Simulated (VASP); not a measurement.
# ZrC (Fm-3m) in VASP: single point with PBE

Aim: the single point of ZrC with PBE.

Everything below comes from runs of VASP 6.6.1. Logs are shortened: lines on timing, memory, paths and dates and some standing lists are left out, and cuts for length are marked.

## (1) The cell of the first run

Symmetry: Fm-3m, No. 225, cubic system. Conventional cell: a = 4.709 Å, b = 4.709 Å, c = 4.709 Å, α = 90.00°, β = 90.00°, γ = 90.00°. Zr (site symmetry m-3m) has 6 C at 2.35 Å within 3.1 Å. C (site symmetry m-3m) has 6 Zr at 2.35 Å within 3.1 Å.

## (2) Single point, PBE

Contents of INCAR:

```
PREC = Accurate
ENCUT = 600
EDIFF = 1E-6
ISMEAR = 0
SIGMA = 0.1
LREAL = F
LASPH = T
NELM = 120
ALGO = Normal
ISIF = 2
LWAVE = F
LCHARG = F
GGA = PE
NBANDS = 15
GGA_COMPAT = F
```

Contents of KPOINTS:

```
regular mesh
0
Gamma
  16 16 16
```

Contents of POSCAR:

```
ZrC
1.0
    0.0000000000      2.3543533602      2.3543533602
    2.3543533602      0.0000000000      2.3543533602
    2.3543533602      2.3543533602      0.0000000000
Zr C
1 1
Direct
    0.5000000000      0.5000000000      0.5000000000
    0.0000000000      0.0000000000      0.0000000000
```

Potentials or basis: VASP PAW PBE potentials, release 64 (Zr_sv, C).

Run with:

```sh
$ cat potpaw_PBE.64/Zr_sv/POTCAR potpaw_PBE.64/C/POTCAR > POTCAR
$ mpirun -np 1 vasp_std > vasp.out
```

OUTCAR:

```text
PREC = Accurate
   ENCUT = 600
   EDIFF = 1E-6
   ISMEAR = 0
   LREAL = F
   LASPH = T
   NELM = 120
   ISIF = 2
   GGA = PE

 ion  position               nearest neighbor table
   1  0.500  0.500  0.500-   2 2.35   2 2.35   2 2.35   2 2.35   2 2.35   2 2.35
   2  0.000  0.000  0.000-   1 2.35   1 2.35   1 2.35   1 2.35   1 2.35   1 2.35

  LATTYP: Found a face centered cubic cell.
 ALAT       =     4.7087067204

  Lattice vectors:

 A1 = (   0.0000000000,   2.3543533602,   2.3543533602)
 A2 = (   2.3543533602,   0.0000000000,   2.3543533602)
 A3 = (   2.3543533602,   2.3543533602,   0.0000000000)

Analysis of symmetry for initial positions (statically):
=====================================================================
 Subroutine PRICEL returns:
 Original cell was already a primitive cell.

 Routine SETGRP: Setting up the symmetry group for a
 face centered cubic supercell.

 Subroutine GETGRP returns: Found 48 space group operations
 (whereof 48 operations were pure point group operations)
 out of a pool of 48 trial point group operations.

The static configuration has the point symmetry O_h .

Analysis of symmetry for dynamics (positions and initial velocities):
=====================================================================
 Subroutine PRICEL returns:
 Original cell was already a primitive cell.

 Routine SETGRP: Setting up the symmetry group for a
 face centered cubic supercell.

 Subroutine GETGRP returns: Found 48 space group operations
 (whereof 48 operations were pure point group operations)
 out of a pool of 48 trial point group operations.

The dynamic configuration has the point symmetry O_h .

 Subroutine INISYM returns: Found 48 space group operations
 (whereof 48 operations are pure point group operations),
 and found     1 'primitive' translations

----------------------------------------------------------------------------------------

                                     Primitive cell

  volume of cell :      26.1003

  direct lattice vectors                    reciprocal lattice vectors
     0.000000000  2.354353360  2.354353360    -0.212372539  0.212372539  0.212372539
     2.354353360  0.000000000  2.354353360     0.212372539 -0.212372539  0.212372539
     2.354353360  2.354353360  0.000000000     0.212372539  0.212372539 -0.212372539

  length of vectors
     3.329558453  3.329558453  3.329558453     0.367840027  0.367840027  0.367840027

  position of ions in fractional coordinates (direct lattice)
     0.500000000  0.500000000  0.500000000
     0.000000000  0.000000000  0.000000000
[... 82 lines left out ...]
   NFREE  =      0    steps in history (QN), initial steepest desc. (CG)
   ISIF   =      2    stress and relaxation
   ISYM   =      2    0-nonsym 1-usesym 2-fastsym
   POTIM  = 0.5000    time-step for ionic-motion
   TEBEG  =    0.0;   TEEND  =   0.0 temperature during run
   PSTRESS=    0.0 pullay stress
   NELECT =      16.0000    total number of electrons
   NUPDOWN=      -1.0000    fix difference up-down
   EMIN   =  10.00;   EMAX   =-10.00  energy-range for DOS
   EFERMI =   0.00;   METHOD = LEGACY
   ISMEAR =     0;   SIGMA  =   0.10  broadening in eV -4-tet -1-fermi 0-gaus
   EFERMI_NEDOS =   21; number of points for ismear=-14 and -15
   IALGO  =     38    algorithm
   IMIX   =      4    mixing-type and parameters
     AMIX     =   0.40;   BMIX     =  1.00
     AMIX_MAG =   1.60;   BMIX_MAG =  1.00
  volume/ion in A,a.u.               =      13.05        88.07
  Fermi-wavevector in a.u.,A,eV,Ry     =   1.390699  2.628040 26.314267  1.934044
  Thomas-Fermi vector in A             =   2.514609
   LORBIT       =      0    0 simple, 1 ext, 2 COOP (PROOUT), +10 PAW based schemes
   GGA     = PE    functional components
   LHFCALC =     F    Hartree Fock is set to
   AEXX    =    0.0000 exact exchange contribution
   IVDW    =     0    specifies the selected vdW correction
   LEPSILON=     F    determine dielectric tensor
   LRPA    =     F    only Hartree local field effects (RPA)
 non-spin polarized calculation
 Gauss-broadening in eV      SIGMA  =   0.10
  energy-cutoff  :      600.00
  volume of cell :       26.10
 maximum number of plane-waves:       893
   NGX = 13   NGY = 13   NGZ = 13

 number of electron      16.0000000 magnetization

 Free energy of the ion-electron system (eV)
  ---------------------------------------------------
  ext. energy  EPLUGINS =         0.00000000
  ---------------------------------------------------
  free energy    TOTEN  =       -19.46309555 eV

  energy without entropy =      -19.46115813  energy(sigma->0) =      -19.46212684

 E-fermi :   9.5409     XC(G=0): -12.1072

 val. band max:        9.5327290372   @ k =   0.3125   0.2500   0.0000
 cond. band min:       9.5430139875   @ k =   0.4375   0.4375   0.0000
 fundamental gap:      0.0102849503
 Fermi energy:         9.5409010207

 k-point     1 :       0.0000    0.0000    0.0000
  band No.  band energies     occupation
      1     -38.5741      2.00000
      2     -16.2883      2.00000
      3     -16.2883      2.00000
      4     -16.2883      2.00000
      5      -1.7366      2.00000
      6      10.4849      0.00000
      7      10.4849      0.00000
      8      10.4849      0.00000
      9      10.6440      0.00000
     10      10.6440      0.00000
     11      10.6440      0.00000
     12      12.3489      0.00000
     13      12.3489      0.00000
     14      16.7990      0.00000
[... 401 lines left out ...]
      2     -16.3700      2.00000
      3     -16.3100      2.00000
      4     -16.2899      2.00000
      5      -1.5055      2.00000
      6       9.1629      2.00000
      7       9.3754      1.98075
      8       9.5205      1.22724
      9      10.7861      0.00000
     10      11.4039      0.00000
     11      11.4872      0.00000
     12      12.9686      0.00000
     13      13.8206      0.00000
     14      17.3077      0.00000
     15      20.6348      0.00000

 [... further k-points ...]
[... 5 lines left out ...]
  --------------------------------------------------------------------------------------
  -------------------------------------------------------------------------------------
  Total        0.0253424      0.0253424      0.0253424      0.0000000     -0.0000000      0.0000000
  in kB        1.5556541      1.5556541      1.5556541      0.0000000     -0.0000000      0.0000000
  external PRESSURE =       1.5556541 kB  Pullay stress =       0.0000000 kB

 VOLUME and BASIS-vectors are now :
 -----------------------------------------------------------------------------
  energy-cutoff  :      600.00
  volume of cell :       26.10
      direct lattice vectors                 reciprocal lattice vectors
     0.000000000  2.354353360  2.354353360    -0.212372539  0.212372539  0.212372539
     2.354353360  0.000000000  2.354353360     0.212372539 -0.212372539  0.212372539
     2.354353360  2.354353360  0.000000000     0.212372539  0.212372539 -0.212372539

 POSITION                                       TOTAL-FORCE (eV/Angst)
 -----------------------------------------------------------------------------------
      2.35435      2.35435      2.35435        -0.000000     -0.000000     -0.000000
      0.00000      0.00000      0.00000         0.000000      0.000000      0.000000
 -----------------------------------------------------------------------------------
    total drift:                                0.000000      0.000000      0.000000

  FREE ENERGIE OF THE ION-ELECTRON SYSTEM (eV)
  ---------------------------------------------------
  free  energy   TOTEN  =       -19.4630955467 eV

  energy  without entropy=      -19.4611581288  energy(sigma->0) =      -19.46212684
```

It took 89 s on 1 thread of Intel Xeon (Emerald Rapids), shared host; peak memory 0.21 GiB.

Results:

| Property | Result |
| --- | --- |
| Free energy | -19.4631 eV |
| Pressure | 0.2 GPa |
| Band gap on the k mesh | zero (bands 8 and 9 overlap by 1.30 eV) |

Levels at points of the mesh, in eV from the Fermi level:
| k point | band 5 | band 6 | band 7 | band 8 | band 9 | band 10 | band 11 | band 12 |
| --- | --- | --- | --- | --- | --- | --- | --- | --- |
| (0.00, 0.00, 0.00) | -11.28 | 0.94 | 0.94 | 0.94 | 1.10 | 1.10 | 1.10 | 2.81 |
| (0.50, 0.00, 0.00) | -8.23 | -5.26 | -2.90 | -2.90 | 4.48 | 4.48 | 5.31 | 6.52 |
| (0.50, 0.50, 0.00) | -10.11 | -2.06 | -1.73 | 0.06 | 0.06 | 4.43 | 5.64 | 5.64 |
